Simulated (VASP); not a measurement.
# CsEu (P-6m2) in VASP: a series of runs

Runs on CsEu. Level: PBE. Tasks: single point.

All numbers are computed with VASP 6.6.1; they aren't measurements. Logs are shortened: lines on timing, memory, paths and dates and some standing lists are left out, and cuts for length are marked.

## Step 1: The cell of the first run

The structure is hexagonal, space group P-6m2 (No. 187). The conventional cell has a = 4.552 Å, b = 4.552 Å, c = 8.166 Å, α = 90.00°, β = 90.00°, γ = 120.00°.

## Step 2: Single point, PBE, collinear spin, ferromagnetic start

INCAR reads:

```
SYSTEM = CsEu
  PREC = Accurate
  ENCUT = 520
  EDIFF = 1E-6
  ISMEAR = -1
  SIGMA = 0.05
  LREAL = .FALSE.
  LASPH = .TRUE.
  NELM = 150
  ALGO = Normal
  ISIF = 2
  LWAVE = .FALSE.
  LCHARG = .FALSE.
  ISPIN = 2
  MAGMOM = 7 0
  LORBIT = 11
  LMAXMIX = 6
  GGA = PE
  NBANDS = 24
```

KPOINTS reads:

```
regular mesh
0
G
  7 7 4
  0 0 0
```

POSCAR reads:

```
CsEu
1.0
    4.5519797591      0.0000000000      0.0000000000
   -2.2759898795      3.9421301089      0.0000000000
    0.0000000000      0.0000000000      8.1657028576
Eu Cs
1 1
Direct
    0.6666666667      0.3333333333      0.0000000000
    0.0000000000      0.0000000000      0.5000000000
```

Potentials or basis: VASP PAW PBE potentials, release 64 (Eu, Cs_sv).

The run is started by

```console
$ cat potpaw_PBE.64/Eu/POTCAR potpaw_PBE.64/Cs_sv/POTCAR > POTCAR
$ mpirun -np 1 vasp_std > vasp.out
```

OUTCAR:

```text
SYSTEM = CsEu
   PREC = Accurate
   ENCUT = 520
   EDIFF = 1E-6
   ISMEAR = -1
   LREAL = .FALSE.
   LASPH = .TRUE.
   NELM = 150
   ISIF = 2
   ISPIN = 2
   LORBIT = 11
   GGA = PE

 ion  position               nearest neighbor table
   1  0.667  0.333  0.000-
   2  0.000  0.000  0.500-

  LATTYP: Found a hexagonal cell.
 ALAT       =     4.5519797591
 C/A-ratio  =     1.7938794304

  Lattice vectors:

 A1 = (   4.5519797591,   0.0000000000,   0.0000000000)
 A2 = (  -2.2759898795,   3.9421301089,   0.0000000000)
 A3 = (   0.0000000000,   0.0000000000,   8.1657028576)

Analysis of symmetry for initial positions (statically):
=====================================================================
 Subroutine PRICEL returns:
 Original cell was already a primitive cell.

 Routine SETGRP: Setting up the symmetry group for a
 hexagonal supercell.

 Subroutine GETGRP returns: Found 12 space group operations
 (whereof 12 operations were pure point group operations)
 out of a pool of 24 trial point group operations.

The static configuration has the point symmetry D_3h.

Analysis of symmetry for dynamics (positions and initial velocities):
=====================================================================
 Subroutine PRICEL returns:
 Original cell was already a primitive cell.

 Routine SETGRP: Setting up the symmetry group for a
 hexagonal supercell.

 Subroutine GETGRP returns: Found 12 space group operations
 (whereof 12 operations were pure point group operations)
 out of a pool of 24 trial point group operations.

The dynamic configuration has the point symmetry D_3h.

Analysis of structural, dynamic, and magnetic symmetry:
=====================================================================
 Subroutine PRICEL returns:
 Original cell was already a primitive cell.

 Routine SETGRP: Setting up the symmetry group for a
 hexagonal supercell.

 Subroutine GETGRP returns: Found 12 space group operations
 (whereof 12 operations were pure point group operations)
 out of a pool of 24 trial point group operations.

The overall configuration has the point symmetry D_3h.

 Subroutine INISYM returns: Found 12 space group operations
 (whereof 12 operations are pure point group operations),
 and found     1 'primitive' translations

----------------------------------------------------------------------------------------

                                     Primitive cell

  volume of cell :     146.5294

  direct lattice vectors                    reciprocal lattice vectors
     4.551979759  0.000000000  0.000000000     0.219684632  0.126834982  0.000000000
    -2.275989879  3.942130109  0.000000000     0.000000000  0.253669963  0.000000000
     0.000000000  0.000000000  8.165702858     0.000000000  0.000000000  0.122463432

  length of vectors
     4.551979759  4.551979759  8.165702858     0.253669963  0.253669963  0.122463432

  position of ions in fractional coordinates (direct lattice)
     0.666666667  0.333333333  0.000000000
     0.000000000  0.000000000  0.500000000

  ion indices of the primitive-cell ions
   primitive index   ion index
                 1           1
                 2           2

----------------------------------------------------------------------------------------

 KPOINTS: regular mesh

Automatic generation of k-mesh.
 Grid dimensions read from file:
 generate k-points for:    7    7    4

 Generating k-lattice:

  Cartesian coordinates                     Fractional coordinates (reciprocal lattice)
     0.031383519  0.018119283  0.000000000     0.142857143  0.000000000  0.000000000
     0.000000000  0.036238566  0.000000000     0.000000000  0.142857143  0.000000000
     0.000000000  0.000000000  0.030615858     0.000000000  0.000000000  0.250000000

  Length of vectors
     0.036238566  0.036238566  0.030615858

  Shift w.r.t. Gamma in fractional coordinates (k-lattice)
     0.000000000  0.000000000  0.000000000

 Subroutine IBZKPT returns following result:
 ===========================================

 Found     24 irreducible k-points:

 Following reciprocal coordinates:
            Coordinates               Weight
  0.000000  0.000000  0.000000      1.000000
  0.142857 -0.000000  0.000000      6.000000
  0.285714  0.000000  0.000000      6.000000
  0.428571  0.000000  0.000000      6.000000
  0.142857  0.142857  0.000000      6.000000
  0.285714  0.142857  0.000000     12.000000
[... 16 lines left out ...]
  0.428571  0.142857  0.500000      6.000000
  0.285714  0.285714  0.500000      6.000000
   k-points           NKPTS =     24   k-points in BZ     NKDIM =     24   number of bands    NBANDS=     24
   number of dos      NEDOS =    301   number of ions     NIONS =      2
   total plane-waves  NPLWV =  82944
   dimension x,y,z NGX =    36 NGY =   36 NGZ =   64
   dimension x,y,z NGXF=    72 NGYF=   72 NGZF=  128
   ions per type =               1   1
   NGX,Y,Z   is equivalent  to a cutoff of  13.15, 13.15, 13.03 a.u.
   NGXF,Y,Z  is equivalent  to a cutoff of  26.30, 26.30, 26.06 a.u.
 SYSTEM =  CsEu
   PREC   = accura    normal or accurate (medium, high low for compatibility)
   ISTART =      0    job   : 0-new  1-cont  2-samecut
   ICHARG =      2    charge: 1-file 2-atom 10-const
   ISPIN  =      2    spin polarized calculation?
   LNONCOLLINEAR =      F non collinear calculations
   LSORBIT =      F    spin-orbit coupling
   LASPH  =      T    aspherical Exc in radial PAW
   ENCUT  =  520.0 eV  38.22 Ry    6.18 a.u.   8.46  8.46 15.18*2*pi/ulx,y,z
   NELM   =    150;   NELMIN=  2; NELMDL= -5     # of ELM steps
   EDIFF  = 0.1E-05   stopping-criterion for ELM
   LREAL  =      F    real-space projection
   EDIFFG = 0.1E-04   stopping-criterion for IOM
   NSW    =      0    number of steps for IOM
   IBRION =     -1    ionic relax: 0-MD 1-quasi-New 2-CG
   NFREE  =      0    steps in history (QN), initial steepest desc. (CG)
   ISIF   =      2    stress and relaxation
   ISYM   =      2    0-nonsym 1-usesym 2-fastsym
   POTIM  = 0.5000    time-step for ionic-motion
   TEBEG  =    0.0;   TEEND  =   0.0 temperature during run
   PSTRESS=    0.0 pullay stress
   NELECT =      26.0000    total number of electrons
   NUPDOWN=      -1.0000    fix difference up-down
   EMIN   =  10.00;   EMAX   =-10.00  energy-range for DOS
   EFERMI =   0.00;   METHOD = LEGACY
   ISMEAR =    -1;   SIGMA  =   0.05  broadening in eV -4-tet -1-fermi 0-gaus
   EFERMI_NEDOS =   21; number of points for ismear=-14 and -15
   IALGO  =     38    algorithm
   IMIX   =      4    mixing-type and parameters
     AMIX     =   0.40;   BMIX     =  1.00
     AMIX_MAG =   1.60;   BMIX_MAG =  1.00
  volume/ion in A,a.u.               =      73.26       494.41
  Fermi-wavevector in a.u.,A,eV,Ry     =   0.919936  1.738427 11.514372  0.846282
  Thomas-Fermi vector in A             =   2.045186
   LORBIT       =     11    0 simple, 1 ext, 2 COOP (PROOUT), +10 PAW based schemes
   GGA     = PE    functional components
   LHFCALC =     F    Hartree Fock is set to
   AEXX    =    0.0000 exact exchange contribution
   IVDW    =     0    specifies the selected vdW correction
   LEPSILON=     F    determine dielectric tensor
   LRPA    =     F    only Hartree local field effects (RPA)
 spin polarized calculation
  energy-cutoff  :      520.00
  volume of cell :      146.53
 maximum number of plane-waves:      4014
 NGX is ok and might be reduce to    36

 number of electron      26.0000004 magnetization       7.5667721

 Free energy of the ion-electron system (eV)
  ---------------------------------------------------
  ext. energy  EPLUGINS =         0.00000000
  ---------------------------------------------------
  free energy    TOTEN  =       -11.67398839 eV

  energy without entropy =      -11.64979325  energy(sigma->0) =      -11.66189082

 E-fermi :   1.0870     XC(G=0):  -6.7613

 val. band max:        1.0662839050   @ k =   0.4286   0.0000   0.0000
 cond. band min:       1.0919575991   @ k =   0.2857   0.2857   0.0000
 fundamental gap:      0.0256736941
 Fermi energy:         1.0870490264

 spin component 1

 k-point     1 :       0.0000    0.0000    0.0000
  band No.  band energies     occupation
      1     -41.0632      1.00000
      2     -22.4657      1.00000
      3     -19.9266      1.00000
      4     -19.8384      1.00000
      5     -19.8384      1.00000
      6      -9.2616      1.00000
[... 16 lines left out ...]
     23       3.4616      0.00000
     24       4.1760      0.00000
[... 597 lines left out ...]
      1     -41.0608      1.00000
      2     -22.4162      1.00000
      3     -19.9180      1.00000
      4     -19.8901      1.00000
      5     -19.8739      1.00000
      6      -9.5137      1.00000
[... 16 lines left out ...]
     23       3.5064      0.00000
     24       4.1283      0.00000
 Fermi energy:         1.0870490264

 spin component 2

 k-point     1 :       0.0000    0.0000    0.0000
  band No.  band energies     occupation
      1     -37.8736      1.00000
      2     -22.4514      1.00000
      3     -17.5973      1.00000
      4     -17.5021      1.00000
      5     -17.5021      1.00000
      6      -9.2352      1.00000
[... 16 lines left out ...]
     23       5.4102      0.00000
     24       5.4102      0.00000
[... 598 lines left out ...]
      2     -22.4018      1.00000
      3     -17.5848      1.00000
      4     -17.5739      1.00000
      5     -17.5512      1.00000
      6      -9.4985      1.00000
[... 16 lines left out ...]
     23       5.4599      0.00000
     24       5.5877      0.00000

------------------------ aborting loop because EDIFF is reached ----------------------------------------

  FORCE on cell =-STRESS in cart. coord.  units (eV):
  Direction    XX          YY          ZZ          XY          YZ          ZX
  --------------------------------------------------------------------------------------
  -------------------------------------------------------------------------------------
  Total       -0.4234817     -0.4234817     -0.4284407     -0.0000000     -0.0000000      0.0000000
  in kB       -4.6304205     -4.6304205     -4.6846427     -0.0000000     -0.0000000      0.0000000
  external PRESSURE =      -4.6484946 kB  Pullay stress =       0.0000000 kB

 VOLUME and BASIS-vectors are now :
 -----------------------------------------------------------------------------
  energy-cutoff  :      520.00
  volume of cell :      146.53
      direct lattice vectors                 reciprocal lattice vectors
     4.551979759  0.000000000  0.000000000     0.219684632  0.126834982  0.000000000
    -2.275989879  3.942130109  0.000000000     0.000000000  0.253669963  0.000000000
     0.000000000  0.000000000  8.165702858     0.000000000  0.000000000  0.122463432

 POSITION                                       TOTAL-FORCE (eV/Angst)
 -----------------------------------------------------------------------------------
      2.27599      1.31404      0.00000         0.000000      0.000000      0.000000
      0.00000      0.00000      4.08285        -0.000000      0.000000      0.000000
 -----------------------------------------------------------------------------------
    total drift:                               -0.000001      0.000000      0.000000

  FREE ENERGIE OF THE ION-ELECTRON SYSTEM (eV)
  ---------------------------------------------------
  free  energy   TOTEN  =       -11.6739883938 eV

  energy  without entropy=      -11.6497932516  energy(sigma->0) =      -11.66189082

 total charge

# of ion       s       p       d       f       tot
--------------------------------------------------
    1        2.082   5.731   0.130   6.786  14.729
    2        1.858   4.664   0.030   0.000   6.551
--------------------------------------------------
tot          3.939  10.395   0.160   6.786  21.280

 magnetization (x)

# of ion       s       p       d       f       tot
--------------------------------------------------
    1       -0.002  -0.105   0.079   6.786   6.757
    2        0.004   0.005   0.008   0.000   0.016
--------------------------------------------------
tot          0.001  -0.100   0.086   6.786   6.773
```

It took 7.2 min on 1 thread of Intel Xeon 8481C, shared host; peak memory 0.44 GiB.

Results:

```
Free energy                                           : -11.6740 eV
Pressure                                              : -0.5 GPa
Net moment                                            : 7.57 μB per cell
Site moments                                          : Eu +6.76; Cs +0.02 μB
Valence electrons inside the program's atomic spheres : Eu 14.73; Cs 6.55
```

Levels at points of the mesh, in eV from the Fermi level:
Spin up:
```
           k point  band 15  band 16  band 17  band 18  band 19  band 20
(0.00, 0.00, 0.00)    -0.52    -0.52    -0.49     0.25     1.50     1.50
(0.00, 0.00, 0.50)    -0.52    -0.52    -0.49     0.73     1.25     1.48
```
Spin down:
```tsv
k point	band 5	band 6	band 7	band 8	band 9	band 10	band 11	band 12	band 13	band 14
(0.00, 0.00, 0.00)	-18.59	-10.32	-10.14	-10.14	-2.58	-0.45	0.73	2.01	2.35	2.35
(0.00, 0.00, 0.50)	-18.59	-10.33	-10.14	-10.14	-2.16	-1.22	1.32	1.44	2.32	2.32
```

Caveat: spin-orbit coupling is left out, which moves the levels of the heavy elements; semilocal functionals describe open f shells poorly, which spoils levels, moments and volumes. The state reached can hang on the start; a lower one may exist.

## Step 3: Single point, PBE, collinear spin, ferromagnetic start

This run uses another cell than the first one, of 69.12 Å³/atom.

INCAR reads:

```
SYSTEM = CsEu
  ALGO = Normal
  EDIFF = 1E-7
  ENCUT = 520
  GGA = PE
  ISIF = 2
  ISMEAR = -1
  ISPIN = 2
  LASPH = .True.
  LCHARG = .False.
  LMAXMIX = 6
  LORBIT = 11
  LREAL = .False.
  LWAVE = .False.
  MAGMOM = 7 0
  NBANDS = 24
  NELM = 150
  PREC = Accurate
  SIGMA = 0.05
```

KPOINTS reads:

```
k-points
0
Gamma
  7 7 4
  0 0 0
```

POSCAR reads:

```
CsEu
1.0
    4.4644198847      0.0000000000      0.0000000000
   -2.2322099423      3.8663010333      0.0000000000
    0.0000000000      0.0000000000      8.0086310000
Eu Cs
1 1
Direct
    0.6666666667      0.3333333333      0.0000000000
    0.0000000000      0.0000000000      0.5000000000
```

Potentials or basis: VASP PAW PBE potentials, release 64 (Eu, Cs_sv).

The run is started by

```console
$ cat potpaw_PBE.64/Eu/POTCAR potpaw_PBE.64/Cs_sv/POTCAR > POTCAR
$ mpirun -np 1 vasp_std > vasp.out
```

OUTCAR:

```text
SYSTEM = CsEu
   EDIFF = 1E-7
   ENCUT = 520
   GGA = PE
   ISIF = 2
   ISMEAR = -1
   ISPIN = 2
   LASPH = .True.
   LORBIT = 11
   LREAL = .False.
   NELM = 150
   PREC = Accurate

 ion  position               nearest neighbor table
   1  0.667  0.333  0.000-
   2  0.000  0.000  0.500-

  LATTYP: Found a hexagonal cell.
 ALAT       =     4.4644198847
 C/A-ratio  =     1.7938794304

[... 1509 lines left out ...]
  external PRESSURE =      -2.9534482 kB  Pullay stress =       0.0000000 kB

 VOLUME and BASIS-vectors are now :
 -----------------------------------------------------------------------------
  energy-cutoff  :      520.00
  volume of cell :      138.24
      direct lattice vectors                 reciprocal lattice vectors
     4.464419885  0.000000000  0.000000000     0.223993268  0.129322574  0.000000000
    -2.232209942  3.866301033  0.000000000     0.000000000  0.258645147  0.000000000
     0.000000000  0.000000000  8.008631000     0.000000000  0.000000000  0.124865286

 POSITION                                       TOTAL-FORCE (eV/Angst)
 -----------------------------------------------------------------------------------
      2.23221      1.28877      0.00000        -0.000000      0.000000      0.000000
      0.00000      0.00000      4.00432         0.000000      0.000000      0.000000
 -----------------------------------------------------------------------------------
    total drift:                               -0.000000      0.000000      0.000000

  FREE ENERGIE OF THE ION-ELECTRON SYSTEM (eV)
  ---------------------------------------------------
  free  energy   TOTEN  =       -11.6915176513 eV

  energy  without entropy=      -11.6676769268  energy(sigma->0) =      -11.67959729

 total charge

# of ion       s       p       d       f       tot
--------------------------------------------------
    1        2.081   5.729   0.148   6.774  14.731
    2        1.858   4.660   0.035   0.000   6.553
--------------------------------------------------
tot          3.939  10.389   0.183   6.774  21.285

 magnetization (x)

# of ion       s       p       d       f       tot
--------------------------------------------------
    1       -0.002  -0.102   0.096   6.774   6.766
    2        0.005   0.007   0.012   0.000   0.024
--------------------------------------------------
tot          0.003  -0.095   0.108   6.774   6.790
```

stdout:

```text
POSCAR found type information on POSCAR EuCs
 POSCAR found :  2 types and       2 ions
 scaLAPACK will be used
 LDA part: xc-table for (Slater+PW92), standard interpolation
 POSCAR, INCAR and KPOINTS ok, starting setup
 FFT: planning ... GRIDC
 FFT: planning ... GRID_SOFT
 FFT: planning ... GRID
 WAVECAR not read
 entering main loop
```

It took 5.1 min on 1 thread of Oxide Virtual Turin-like, shared host; peak memory 0.39 GiB.

Results:

```
Free energy                                           : -11.6915 eV
Pressure                                              : -0.3 GPa
Net moment                                            : 7.72 μB per cell
Site moments                                          : Eu +6.77; Cs +0.02 μB
Valence electrons inside the program's atomic spheres : Eu 14.73; Cs 6.55
```

Caveat: spin-orbit coupling is left out, which moves the levels of the heavy elements; semilocal functionals describe open f shells poorly, which spoils levels, moments and volumes. The state reached can hang on the start; a lower one may exist.

## Step 4: Single point, PBE, collinear spin, ferromagnetic start

This run uses another cell than the first one, of 69.12 Å³/atom.

INCAR: that of step 3 with these lines changed.

```diff
@@ -2,3 +2,3 @@
   ALGO = Normal
-  EDIFF = 1E-7
+  EDIFF = 1E-6
   ENCUT = 520
@@ -14,3 +14,3 @@
   LWAVE = .False.
-  MAGMOM = 7 0
+  MAGMOM = -3.75 0
   NBANDS = 24
```

KPOINTS is that of step 3.

POSCAR is that of step 3.

The run is started by

```console
$ cat potpaw_PBE.64/Eu/POTCAR potpaw_PBE.64/Cs_sv/POTCAR > POTCAR
$ mpirun -np 1 vasp_std > vasp.out
```

It took 11 min on 1 thread of Oxide Virtual Turin-like, shared host; peak memory 0.39 GiB.

It converged, with:

- Free energy: -11.6915 eV
- Pressure: -0.3 GPa
- Net moment: -7.72 μB per cell
- Site moments: Eu -6.77; Cs -0.02 μB
- Valence electrons inside the program's atomic spheres: Eu 14.73; Cs 6.55

Stress tensor (GPa, compression positive):
```
-0.31  0.00  0.00
 0.00 -0.31  0.00
 0.00  0.00 -0.23
```

Levels at points of the mesh, in eV from the Fermi level:
Spin up:
| k point | band 5 | band 6 | band 7 | band 8 | band 9 | band 10 | band 11 | band 12 | band 13 | band 14 |
| --- | --- | --- | --- | --- | --- | --- | --- | --- | --- | --- |
| (0.00, 0.00, 0.00) | -18.50 | -10.32 | -10.10 | -10.10 | -2.60 | -0.44 | 0.89 | 2.05 | 2.43 | 2.43 |
| (0.00, 0.00, 0.50) | -18.50 | -10.33 | -10.10 | -10.10 | -2.15 | -1.19 | 1.39 | 1.47 | 2.40 | 2.40 |
Spin down:
```csv
k point,band 15,band 16,band 17,band 18,band 19,band 20
"(0.00, 0.00, 0.00)",-0.49,-0.49,-0.45,0.28,1.55,1.55
"(0.00, 0.00, 0.50)",-0.49,-0.49,-0.45,0.74,1.23,1.52
```

Caveat: spin-orbit coupling is left out, which moves the levels of the heavy elements; semilocal functionals describe open f shells poorly, which spoils levels, moments and volumes. The state reached can hang on the start; a lower one may exist.
